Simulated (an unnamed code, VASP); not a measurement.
One calculation of BaCu3, two programs

```
Ba Cu
1.0
     4.30900    0.00000    0.00000
     0.00000    4.30900    0.00000
     0.00000    0.00000    4.30900
Ba Cu
1 3
Direct
  0.00000 0.00000 0.00000
  0.00000 0.50000 0.50000
  0.50000 0.50000 0.00000
  0.50000 0.00000 0.50000
```

Alike in both runs: task single point; functional PBEsol; k mesh 8 × 8 × 8; occupations gaussian, width 0.05 eV; no spin polarisation.

```csv
,VASP,unnamed code
version,VASP 6.6.1,unnamed code
potentials or method,"VASP PAW PBE potentials, release 64 (Ba_sv, Cu_sv_GW)","scalar-relativistic, plane waves, PAW"
plane-wave cutoff (eV),820,420
valence electrons in the cell,67,67
```

VASP gave:

* gap on the k mesh at the Fermi level (eV): none
* pressure (GPa): 0.6

Q: Estimate the unnamed code's values.

A: gap on the k mesh at the Fermi level (eV): none; pressure (GPa): 0.0.

VASP's potentials were made for PBE, not for PBEsol. A gap of «none» marks a metal or a gap that the smearing closes.

Spin-orbit coupling is off throughout.
